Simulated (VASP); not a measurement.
# Al33N32 (a cell with a defect) in VASP: further runs

Aim: see how the results for Al33N32 (a cell with a defect) move with the level of theory and the settings. Levels: PBEsol, HSE06. Tasks: single point.

All numbers are computed with VASP 6.6.1; they aren't measurements. Logs are shortened: lines on timing, memory, paths and dates and some standing lists are left out, and cuts for length are marked.

### Step 1. The cell of the first run

The cell holds a defect, 65 atoms: a = 8.755 Å, b = 8.755 Å, c = 8.755 Å, α = 90.00°, β = 90.00°, γ = 90.00°.

### Step 2. Single point, PBEsol

Input file INCAR:

```
  ALGO = Normal
  EDIFF = 1E-6
  ENCUT = 520
  GGA = PS
  GGA_COMPAT = F
  ISIF = 2
  ISMEAR = -1
  ISYM = -1
  LASPH = T
  LCHARG = F
  LREAL = Auto
  LWAVE = F
  NBANDS = 168
  NELECT = 258.0
  NELM = 120
  PREC = Accurate
  SIGMA = 0.05
```

Input file KPOINTS:

```
explicit points
1
Reciprocal
  0.25000000   0.25000000   0.25000000 1
```

Input file POSCAR:

```
Al33N32
1.0
    8.7554440000      0.0000000000      0.0000000000
    0.0000000000      8.7554440000      0.0000000000
    0.0000000000      0.0000000000      8.7554440000
Al N
33 32
Direct
    0.9992410000      0.9987240000      0.9982380000
    0.9943540000      0.9939300000      0.4983910000
    0.9943550000      0.4989400000      0.9934580000
    0.0005160000      0.5000650000      0.4996050000
    0.4993960000      0.9939500000      0.9934440000
    0.5005040000      0.0001430000      0.4995920000
    0.5005150000      0.5001410000      0.9995610000
    0.5235950000      0.5229860000      0.5223650000
    0.2503450000      0.2500130000      0.9992070000
    0.2278470000      0.2273850000      0.5205890000
    0.2519040000      0.7563490000      0.9930680000
    0.2507030000      0.7500190000      0.4992890000
    0.7566690000      0.2514780000      0.9930960000
    0.7503880000      0.2503190000      0.4992650000
    0.7517520000      0.7512930000      0.9980590000
    0.7568360000      0.7564850000      0.4979570000
    0.2504180000      0.9997290000      0.2495650000
    0.2520760000      0.9934990000      0.7558250000
    0.2281490000      0.5209370000      0.2268370000
    0.2507850000      0.4996960000      0.7495180000
    0.7567390000      0.9935460000      0.2509980000
    0.7518180000      0.9985330000      0.7507970000
    0.7504450000      0.4997530000      0.2498360000
    0.7569580000      0.4984040000      0.7559500000
    0.0000160000      0.2501540000      0.2496440000
    0.9938610000      0.2515950000      0.7559400000
    0.9938400000      0.7563920000      0.2511880000
    0.9988590000      0.7514040000      0.7508670000
    0.5212080000      0.2279380000      0.2272650000
    0.5000450000      0.2504200000      0.7496160000
    0.4999770000      0.7500850000      0.2499620000
    0.4987850000      0.7565690000      0.7561200000
    0.3762020000      0.3763120000      0.3761100000
    0.1257210000      0.1253950000      0.1249780000
    0.1129430000      0.1125260000      0.6376740000
    0.1129820000      0.6381010000      0.1122880000
    0.1258620000      0.6250120000      0.6245200000
    0.6381630000      0.1127980000      0.1124100000
    0.6252920000      0.1255190000      0.6245420000
    0.6252790000      0.6250150000      0.1250880000
    0.6389810000      0.6386830000      0.6382120000
    0.3755170000      0.3753390000      0.1398880000
    0.3757050000      0.3754550000      0.6096690000
    0.3757270000      0.8754910000      0.1262710000
    0.3757600000      0.8752980000      0.6230780000
    0.8757100000      0.3754460000      0.1262610000
    0.8755470000      0.3753650000      0.6230820000
    0.8755580000      0.8752160000      0.1227350000
    0.8756540000      0.8753220000      0.6267120000
    0.3754990000      0.1403090000      0.3749100000
    0.3757720000      0.1267240000      0.8750520000
    0.3757030000      0.6101530000      0.3750360000
    0.3756660000      0.6235910000      0.8748840000
    0.8757580000      0.1267140000      0.3749890000
    0.8755330000      0.1231340000      0.8748150000
    0.8754950000      0.6235650000      0.3750140000
    0.8756680000      0.6272320000      0.8748460000
    0.1405860000      0.3752880000      0.3748970000
    0.1270780000      0.3754510000      0.8750390000
    0.1270850000      0.8754900000      0.3750110000
    0.1235810000      0.8752200000      0.8747050000
    0.6103410000      0.3755160000      0.3750550000
    0.6239070000      0.3754200000      0.8748250000
    0.6238790000      0.8752460000      0.3749520000
    0.6276230000      0.8753530000      0.8748880000
```

Potentials or basis: VASP PAW PBE potentials, release 64 (Al, N).

Run with:

```console
cat potpaw_PBE.64/Al/POTCAR potpaw_PBE.64/N/POTCAR > POTCAR
mpirun -np 1 vasp_std > vasp.out
```

OUTCAR:

```text
EDIFF = 1E-6
   ENCUT = 520
   GGA = PS
   ISIF = 2
   ISMEAR = -1
   ISYM = -1
   LASPH = T
   LREAL = Auto
   NELECT = 258.0
   NELM = 120
   PREC = Accurate

 ion  position               nearest neighbor table
   1  0.999  0.999  0.998-  61 1.88  55 1.88  48 1.88  34 1.92  28 3.06  22 3.06  15 3.06  11 3.07
                            26 3.07  18 3.07  21 3.07  27 3.07  13 3.07   9 3.11  17 3.11  25 3.11
   2  0.994  0.994  0.498-  49 1.85  60 1.90  54 1.90  35 1.91  10 2.90  16 2.94  27 3.00  21 3.00
                            22 3.07  28 3.07  12 3.10  14 3.10  17 3.13  25 3.13  18 3.19  26 3.19
   3  0.994  0.499  0.993-  57 1.85  59 1.90  46 1.90  36 1.91  19 2.90  24 2.94  26 3.00  13 3.00
                            15 3.07  28 3.07  23 3.10  20 3.10   9 3.13  25 3.13  11 3.19  27 3.19
   4  0.001  0.500  0.500-  56 1.89  47 1.89  37 1.90  58 1.97  23 3.09  25 3.09  14 3.09  24 3.10
                            12 3.10  20 3.10  16 3.10  28 3.11  10 3.11  19 3.12  27 3.13  26 3.13
   5  0.499  0.994  0.993-  65 1.85  51 1.90  44 1.90  38 1.91  29 2.90  32 2.94  18 3.00  11 3.00
                            15 3.07  22 3.07  30 3.10  31 3.10  17 3.13   9 3.13  13 3.19  21 3.19
   6  0.501  0.000  0.500-  64 1.89  45 1.89  39 1.90  50 1.97  31 3.09  12 3.10  14 3.10  17 3.10
                            16 3.10  32 3.10  30 3.10  22 3.11  10 3.11  29 3.11  18 3.13  21 3.13
   7  0.501  0.500  1.000-  63 1.88  53 1.89  40 1.90  42 1.98  30 3.09  20 3.09  32 3.10  23 3.10
                            24 3.10   9 3.10  31 3.10  15 3.11  19 3.11  29 3.11  13 3.13  11 3.13
   8  0.524  0.523  0.522-  41 1.75  62 1.98  52 1.98  43 1.98  33 2.23  16 2.90  24 2.90  32 2.90
                            23 3.11  14 3.11  31 3.11  30 3.11  12 3.11  20 3.11
   9  0.250  0.250  0.999-  51 1.88  59 1.88  34 1.90  42 1.98  30 3.09  20 3.09  26 3.10  18 3.10
[... 33 lines left out ...]
  26  0.994  0.252  0.756-  55 1.85  47 1.90  59 1.90  35 1.91  10 2.91  13 2.94  24 3.00   3 3.00
                            22 3.07   1 3.07   9 3.10  14 3.10   4 3.13  20 3.13   2 3.19  18 3.20
  27  0.994  0.756  0.251-  48 1.85  56 1.90  60 1.90  36 1.91  19 2.92  21 2.94  16 3.00   2 3.00
                            15 3.07   1 3.07  17 3.10  23 3.10   4 3.13  12 3.13   3 3.19  11 3.20
  28  0.999  0.751  0.751-  49 1.88  57 1.88  61 1.88  37 1.92  22 3.06  15 3.06   1 3.06  24 3.07
                            16 3.07   2 3.07   3 3.07  11 3.07  18 3.07   4 3.11  12 3.12  20 3.12
  29  0.521  0.228  0.227-  38 1.75  42 1.97  50 1.97  62 1.99  33 2.24   5 2.90  13 2.91  21 2.92
                             9 3.11  17 3.11   7 3.11   6 3.11  23 3.12  14 3.12
  30  0.500  0.250  0.750-  51 1.89  63 1.89  39 1.90  43 1.97  20 3.09   9 3.09   7 3.09  13 3.10
                             6 3.10   5 3.10  14 3.10   8 3.11  22 3.12  10 3.12  18 3.13  24 3.13
  31  0.500  0.750  0.250-  44 1.89  64 1.89  40 1.90  52 1.97  12 3.09  17 3.09   6 3.09   7 3.10
                            21 3.10   5 3.10  23 3.10   8 3.11  15 3.12  19 3.12  16 3.13  11 3.13
  32  0.499  0.757  0.756-  65 1.85  45 1.90  53 1.90  41 1.91   8 2.90   5 2.94  18 2.99  11 3.00
                            15 3.07  22 3.07   7 3.10   6 3.10  20 3.13  12 3.13  16 3.20  24 3.20
  33  0.376  0.376  0.376-  43 2.04  52 2.05  62 2.05  58 2.06  50 2.07  42 2.07   8 2.23  10 2.23
                            19 2.23  29 2.24
  34  0.126  0.125  0.125-  17 1.90   9 1.90  25 1.90   1 1.92
[... 235 lines left out ...]
  Fermi-wavevector in a.u.,A,eV,Ry     =   1.190337  2.249411 19.278121  1.416902
  Thomas-Fermi vector in A             =   2.326424
   LORBIT       =      0    0 simple, 1 ext, 2 COOP (PROOUT), +10 PAW based schemes
   GGA     = PS    functional components
   LHFCALC =     F    Hartree Fock is set to
   AEXX    =    0.0000 exact exchange contribution
   IVDW    =     0    specifies the selected vdW correction
   LEPSILON=     F    determine dielectric tensor
   LRPA    =     F    only Hartree local field effects (RPA)
 non-spin polarized calculation
  energy-cutoff  :      520.00
  volume of cell :      671.17
 maximum number of plane-waves:     18052
 NGX is ok and might be reduce to    70

 number of electron     257.9999950 magnetization

 Free energy of the ion-electron system (eV)
  ---------------------------------------------------
  ext. energy  EPLUGINS =         0.00000000
  ---------------------------------------------------
  free energy    TOTEN  =      -503.28269063 eV

  energy without entropy =     -503.20444369  energy(sigma->0) =     -503.24356716

 E-fermi :   9.7968     XC(G=0): -11.1835

 val. band max:        9.6933258516   @ k =   0.2500   0.2500   0.2500
 cond. band min:       9.9373073790   @ k =   0.2500   0.2500   0.2500
 fundamental gap:      0.2439815273
 Fermi energy:         9.7968322228

 k-point     1 :       0.2500    0.2500    0.2500
  band No.  band energies     occupation
      1      -9.2033      2.00000
      2      -8.4503      2.00000
      3      -8.2009      2.00000
      4      -8.1992      2.00000
      5      -7.8496      2.00000
      6      -7.6960      2.00000
[... 133 lines left out ...]
    140      11.6235      0.00000
    141      11.8224      0.00000
 [bands above 141 left out]

------------------------ aborting loop because EDIFF is reached ----------------------------------------

  FORCE on cell =-STRESS in cart. coord.  units (eV):
  Direction    XX          YY          ZZ          XY          YZ          ZX
  --------------------------------------------------------------------------------------
  -------------------------------------------------------------------------------------
  Total        1.2530521      1.2696817      1.2788323     -1.6525043     -1.4711968     -1.5864891
  in kB        2.9911981      3.0308952      3.0527390     -3.9447424     -3.5119380     -3.7871556
  external PRESSURE =       3.0249441 kB  Pullay stress =       0.0000000 kB

 VOLUME and BASIS-vectors are now :
 -----------------------------------------------------------------------------
  energy-cutoff  :      520.00
  volume of cell :      671.17
      direct lattice vectors                 reciprocal lattice vectors
     8.755444000  0.000000000  0.000000000     0.114214653  0.000000000  0.000000000
     0.000000000  8.755444000  0.000000000     0.000000000  0.114214653  0.000000000
     0.000000000  0.000000000  8.755444000     0.000000000  0.000000000  0.114214653

 POSITION                                       TOTAL-FORCE (eV/Angst)
 -----------------------------------------------------------------------------------
      8.74880      8.74427      8.74002         0.032229      0.046191      0.057997
      8.70601      8.70230      4.36363         0.046391      0.059439      0.056448
      8.70602      4.36844      8.69817         0.050870      0.047434      0.070794
      0.00452      4.37829      4.37426         0.070366      0.042247      0.042019
      4.37243      8.70247      8.69804         0.026551      0.069059      0.084124
      4.38213      0.00125      4.37415         0.028882      0.078525      0.041579
[... 57 lines left out ...]
      5.46234      7.66317      3.28287         0.006160     -0.005922     -0.016320
      5.49512      7.66410      7.66003        -0.009697     -0.009820     -0.014475
 -----------------------------------------------------------------------------------
    total drift:                                0.007299      0.007550      0.014134

  FREE ENERGIE OF THE ION-ELECTRON SYSTEM (eV)
  ---------------------------------------------------
  free  energy   TOTEN  =      -503.2826906313 eV

  energy  without entropy=     -503.2044436874  energy(sigma->0) =     -503.24356716
```

Wall time 3.9 min (1 thread of AMD EPYC 7R13 (Zen 3), shared host); peak memory 0.65 GiB.

Results:

| Item | Value |
| --- | --- |
| Free energy | -503.2827 eV |
| Largest force | 0.125 eV/Å |

Forces on the atoms (eV/Å):
```
Al   0.032  0.046  0.058
Al   0.046  0.059  0.056
Al   0.051  0.047  0.071
Al   0.070  0.042  0.042
Al   0.027  0.069  0.084
Al   0.029  0.079  0.042
Al   0.028  0.036  0.095
Al  -0.028 -0.013 -0.007
Al  -0.038 -0.038  0.097
Al   0.017  0.022  0.007
Al  -0.044 -0.055  0.088
Al  -0.047 -0.064  0.050
Al  -0.074 -0.031  0.089
Al  -0.079 -0.042  0.050
Al  -0.050 -0.033  0.067
Al  -0.060 -0.045  0.070
Al  -0.047  0.085 -0.032
Al  -0.058  0.081 -0.048
Al   0.006  0.010  0.030
Al  -0.056  0.057 -0.062
Al  -0.084  0.088 -0.025
Al  -0.059  0.059 -0.030
Al  -0.087  0.053 -0.035
Al  -0.073  0.069 -0.040
Al   0.086 -0.052 -0.046
Al   0.081 -0.048 -0.065
Al   0.087 -0.069 -0.042
Al   0.064 -0.044 -0.041
Al   0.004  0.005  0.013
Al   0.053 -0.051 -0.070
Al   0.058 -0.070 -0.054
Al   0.062 -0.062 -0.063
Al  -0.003 -0.010 -0.016
N   -0.014 -0.005 -0.014
N   -0.041 -0.031  0.040
N   -0.044  0.036 -0.049
N   -0.012  0.009  0.018
N    0.055 -0.044 -0.053
N    0.021 -0.007  0.016
N    0.019  0.016 -0.013
N    0.034  0.031  0.037
N    0.006 -0.006 -0.027
N    0.004 -0.008  0.003
N    0.002 -0.012 -0.011
N    0.001 -0.019 -0.006
N    0.005 -0.008 -0.011
N    0.006 -0.009 -0.006
N    0.004 -0.005 -0.003
N   -0.001 -0.008 -0.025
N    0.004 -0.010 -0.008
N   -0.001 -0.004 -0.019
N    0.002 -0.003 -0.010
N    0.004 -0.005 -0.025
N   -0.003 -0.004 -0.013
N    0.004  0.013 -0.010
N    0.007 -0.006 -0.017
N    0.000 -0.024 -0.010
N   -0.007 -0.004 -0.013
N   -0.002 -0.008 -0.021
N   -0.001 -0.015 -0.014
N    0.012 -0.006 -0.007
N    0.019 -0.008 -0.011
N    0.007 -0.011 -0.020
N    0.006 -0.006 -0.016
N   -0.010 -0.010 -0.014
```

Caveat: the cell carries a net charge on a neutralising background, which shifts energy and pressure; the cell is charged against a uniform background, so pressure and absolute levels hang on convention; the PAW data sets were made with another functional, which shifts forces and pressure a little.

### Step 3. Single point, PBEsol

Input file INCAR:

```
SYSTEM = Al33N32
PREC = Accurate
ENCUT = 520
EDIFF = 1E-6
ISMEAR = -1
SIGMA = 0.05
LREAL = Auto
LASPH = .TRUE.
NELM = 120
ALGO = Normal
ISIF = 2
LWAVE = .FALSE.
LCHARG = .FALSE.
GGA = PS
NELECT = 256.0
ISYM = -1
NBANDS = 168
GGA_COMPAT = .FALSE.
```

KPOINTS is that of step 2.

Input file POSCAR:

```
Al33N32
1.0
    8.7554440000      0.0000000000      0.0000000000
    0.0000000000      8.7554440000      0.0000000000
    0.0000000000      0.0000000000      8.7554440000
Al N
33 32
Direct
    0.9997690000      0.9994190000      0.9989600000
    0.9958610000      0.9954960000      0.4997300000
    0.9958220000      0.5002260000      0.9950350000
    0.0014140000      0.5017880000      0.5013080000
    0.5005340000      0.9955010000      0.9950740000
    0.5020920000      0.0010530000      0.5013100000
    0.5021000000      0.5017740000      0.0006460000
    0.5225130000      0.5221880000      0.5217140000
    0.2486340000      0.2483030000      0.0004260000
    0.2287550000      0.2285080000      0.5204060000
    0.2501560000      0.7545870000      0.9950430000
    0.2488670000      0.7491130000      0.5012780000
    0.7549220000      0.2498500000      0.9950810000
    0.7494860000      0.2485430000      0.5012970000
    0.7509620000      0.7506170000      0.9991760000
    0.7552480000      0.7548910000      0.4999320000
    0.2486410000      0.0008530000      0.2478440000
    0.2501920000      0.9955240000      0.7541020000
    0.2287480000      0.5209350000      0.2279150000
    0.2488750000      0.5017630000      0.7486950000
    0.7548910000      0.9955290000      0.2493810000
    0.7509680000      0.9996250000      0.7501660000
    0.7494680000      0.5017530000      0.2480890000
    0.7552300000      0.5003940000      0.7544510000
    0.0011990000      0.2483050000      0.2478350000
    0.9958740000      0.2498430000      0.7541270000
    0.9958260000      0.7545960000      0.2493660000
    0.9999730000      0.7506230000      0.7501560000
    0.5212250000      0.2284740000      0.2279990000
    0.5020800000      0.2485430000      0.7487060000
    0.5020760000      0.7491150000      0.2480780000
    0.5007300000      0.7548920000      0.7544640000
    0.3760730000      0.3758590000      0.3752640000
    0.1254010000      0.1250550000      0.1246110000
    0.1138470000      0.1135150000      0.6363700000
    0.1138010000      0.6368640000      0.1130320000
    0.1256140000      0.6252890000      0.6248330000
    0.6371520000      0.1135280000      0.1130550000
    0.6256250000      0.1252780000      0.6248360000
    0.6256190000      0.6252790000      0.1248300000
    0.6378890000      0.6375800000      0.6371090000
    0.3755440000      0.3752460000      0.1399400000
    0.3756330000      0.3753210000      0.6096650000
    0.3756290000      0.8752260000      0.1265640000
    0.3756810000      0.8752680000      0.6230650000
    0.8755450000      0.3752870000      0.1265650000
    0.8756360000      0.3753590000      0.6230720000
    0.8755120000      0.8751920000      0.1239140000
    0.8757180000      0.8753660000      0.6257630000
    0.3755490000      0.1403560000      0.3747750000
    0.3756330000      0.1270270000      0.8748050000
    0.3756030000      0.6101000000      0.3748160000
    0.3756850000      0.6235380000      0.8748480000
    0.8755650000      0.1270210000      0.3748370000
    0.8755300000      0.1243570000      0.8747440000
    0.8756040000      0.6235370000      0.3749030000
    0.8757070000      0.6262140000      0.8749110000
    0.1406890000      0.3752740000      0.3747170000
    0.1273520000      0.3752970000      0.8747810000
    0.1273430000      0.8752260000      0.3748380000
    0.1247060000      0.8751860000      0.8747300000
    0.6104200000      0.3753030000      0.3748590000
    0.6238430000      0.3753490000      0.8748740000
    0.6238420000      0.8752760000      0.3748950000
    0.6265550000      0.8753700000      0.8749360000
```

Potentials or basis: VASP PAW PBE potentials, release 64 (Al, N).

Run with:

```console
cat potpaw_PBE.64/Al/POTCAR potpaw_PBE.64/N/POTCAR > POTCAR
mpirun -np 1 vasp_std > vasp.out
```

Wall time 3.9 min (1 thread of AMD EPYC 7R13 (Zen 3), shared host); peak memory 0.65 GiB.

The run converged. Its results:

* Free energy: -522.8249 eV
* Largest force: 0.038 eV/Å

Forces in eV/Å, atoms in the order of the input:
```
Al  -0.002  0.001  0.005
Al   0.002  0.002 -0.001
Al   0.006 -0.007  0.004
Al   0.001 -0.005 -0.004
Al  -0.001  0.006  0.001
Al  -0.002  0.007 -0.003
Al  -0.004 -0.003  0.000
Al  -0.022 -0.022 -0.018
Al   0.002  0.000  0.002
Al   0.017  0.010 -0.008
Al   0.000 -0.001  0.011
Al   0.004  0.003 -0.002
Al  -0.004 -0.004  0.004
Al  -0.003  0.003 -0.002
Al  -0.004 -0.002 -0.001
Al  -0.012 -0.005 -0.007
Al   0.004  0.005  0.002
Al  -0.003  0.007  0.000
Al   0.019 -0.019  0.023
Al   0.005 -0.006 -0.001
Al  -0.001  0.007  0.000
Al  -0.003  0.000 -0.002
Al   0.000 -0.006  0.005
Al  -0.013 -0.007 -0.012
Al   0.002  0.003  0.003
Al   0.003 -0.004 -0.003
Al   0.010 -0.003  0.004
Al  -0.001 -0.004 -0.002
Al  -0.018  0.013  0.020
Al  -0.005  0.005 -0.003
Al  -0.006  0.005  0.005
Al  -0.006 -0.007 -0.013
Al  -0.002 -0.009 -0.001
N    0.001  0.001  0.001
N   -0.017 -0.017  0.015
N   -0.022  0.020 -0.024
N   -0.001  0.001  0.002
N    0.019 -0.021 -0.019
N    0.001 -0.002  0.002
N    0.004  0.003 -0.002
N    0.022  0.018  0.021
N    0.003  0.004 -0.014
N   -0.004 -0.002  0.009
N    0.000 -0.001 -0.004
N    0.004 -0.005  0.001
N    0.005  0.006 -0.004
N   -0.004  0.004  0.001
N    0.001  0.004 -0.002
N    0.003  0.004  0.006
N    0.002 -0.006  0.001
N    0.000 -0.006 -0.001
N   -0.001  0.013 -0.002
N    0.003 -0.002 -0.003
N    0.002 -0.004  0.002
N    0.003  0.003  0.001
N   -0.001 -0.001  0.001
N    0.002  0.010  0.002
N   -0.010  0.001  0.006
N   -0.003  0.003  0.004
N   -0.002 -0.001  0.000
N    0.000  0.005 -0.001
N    0.014  0.000 -0.005
N    0.003  0.005 -0.008
N    0.003 -0.004  0.003
N    0.007  0.004  0.002
```

Levels at points of the mesh, in eV from the Fermi level:
```csv
k point,band 125,band 126,band 127,band 128,band 129,band 130,band 131,band 132
"(0.25, 0.25, 0.25)",-1.38,-1.36,-1.24,-1.24,2.62,2.73,2.73,3.40
```

Caveat: the cell carries a net charge on a neutralising background, which shifts energy and pressure; the cell is charged against a uniform background, so pressure and absolute levels hang on convention; the PAW data sets were made with another functional, which shifts forces and pressure a little.

[end of part 1 of 2]
